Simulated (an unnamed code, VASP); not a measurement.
Two plane-wave programs on BN

File INCAR:

```
SYSTEM = BN
PREC     = Accurate       ! precision mode
ENCUT    = 600            ! plane-wave cutoff, eV
EDIFF    = 1E-6           ! SCF threshold, eV
ISMEAR   = 0              ! smearing method
SIGMA    = 0.05           ! smearing width, eV
LREAL    = .FALSE.        ! projectors in reciprocal space
LASPH    = .TRUE.         ! aspherical terms in the spheres
NELM     = 120            ! most SCF steps
ALGO     = Normal         ! electronic algorithm
ISIF     = 2              ! what is computed and relaxed
LWAVE    = .FALSE.        ! write WAVECAR
LCHARG   = .FALSE.        ! write CHGCAR
GGA      = PS             ! functional
NBANDS   = 36             ! bands
GGA_COMPAT= .FALSE.
```

The input KPOINTS:

```
Automatic mesh
0
G
  10 10 2
  0 0 0
```

Contents of POSCAR:

```
BN
1.0
    1.8026024952     -1.8026024952      0.0000000000
    1.8026024952      0.0000000000     -1.8026024952
    9.1632293505      6.6095424823      5.8584581093
B N
6 6
Direct
    0.2569555556      0.1614833333      0.2291333333
    0.6458444444      0.6198166667      0.0624666667
   -0.1319333333     -0.2968500000      0.3958000000
    0.0902888889     -0.2135166667      0.7291333333
    0.4791777778      0.2448166667      0.5624666667
   -0.2986000000      0.3281500000      0.8958000000
    0.5208444444      0.3385666667      0.4374666667
    0.9097333333      0.7969000000      0.2708000000
    0.1319555556     -0.1197666667      0.6041333333
    0.3541777778     -0.0364333333      0.9374666667
   -0.2569333333     -0.5781000000      0.7708000000
    0.2986222222      0.2552333333      0.1041333333
```

Input for the unnamed code:

```yaml
crystal:
  lattice:
    - [1.8026024952, -1.8026024952, 0.0]
    - [1.8026024952, 0.0, -1.8026024952]
    - [9.1632293505, 6.6095424823, 5.8584581093]
  atoms:
    - { symbol: B, position: [0.2569555556, 0.1614833333, 0.2291333333] }
    - { symbol: B, position: [0.6458444444, 0.6198166667, 0.0624666667] }
    - { symbol: B, position: [-0.1319333333, -0.29685, 0.3958] }
    - { symbol: B, position: [0.0902888889, -0.2135166667, 0.7291333333] }
    - { symbol: B, position: [0.4791777778, 0.2448166667, 0.5624666667] }
    - { symbol: B, position: [-0.2986, 0.32815, 0.8958] }
    - { symbol: "N", position: [0.5208444444, 0.3385666667, 0.4374666667] }
    - { symbol: "N", position: [0.9097333333, 0.7969, 0.2708] }
    - { symbol: "N", position: [0.1319555556, -0.1197666667, 0.6041333333] }
    - { symbol: "N", position: [0.3541777778, -0.0364333333, 0.9374666667] }
    - { symbol: "N", position: [-0.2569333333, -0.5781, 0.7708] }
    - { symbol: "N", position: [0.2986222222, 0.2552333333, 0.1041333333] }
basis:
  ecutwfc: 520.0
kpoints:
  mp_grid: { grid: [10, 10, 2] }
hamiltonian:
  xc: pbesol
  pseudopotentials: { kind: paw, paw: { folder: soft_1 } }
scf:
  occupations: { method: gaussian, width: 0.05 }
output:
  forces: true
  stress: true
  eigenvalues: true
```

Alike in both runs: task single point; functional PBEsol; k mesh 10 × 10 × 2; occupations gaussian, width 0.05 eV; no spin polarisation.

|  | VASP | unnamed code |
| --- | --- | --- |
| version | VASP 6.6.1 | unnamed code |
| potentials or method | VASP PAW PBE potentials, release 64 (B, N) | scalar-relativistic, plane waves, PAW |
| plane-wave cutoff (eV) | 600 | 520 |
| valence electrons in the cell | 48 | 48 |

```tsv
	VASP	unnamed code	unnamed code less VASP
gap on the k mesh at the Fermi level (eV)	2.73	2.74	+0.006
least direct gap on the mesh (eV)	3.97	3.98	+0.009
pressure (GPa)	0.4	-0.1	-0.46
traceless stress, the component that is largest in VASP (GPa)	-9.94	-9.94	+0.005
rms of the force components (eV/Å)	0.729	0.731	+0.0012
```

VASP's potentials were made for PBE, not for PBEsol, and the unnamed code warns of the same on its side. Atom by atom the forces differ by 0.005 eV/Å (rms over components).

Run times:

- unnamed code: 33 s of wall time on 2 threads of an Arm Neoverse N1, started by `dft run input.yaml --threads 2 --pin off --max-ram 4096MiB --backend cpu --events-out ev --progress --plain --runs-dir out`.

Each run was timed once on a shared host, so it is rough. A time includes anything else that the run computed. The unnamed code was a development build. These times show the scale of the cost.
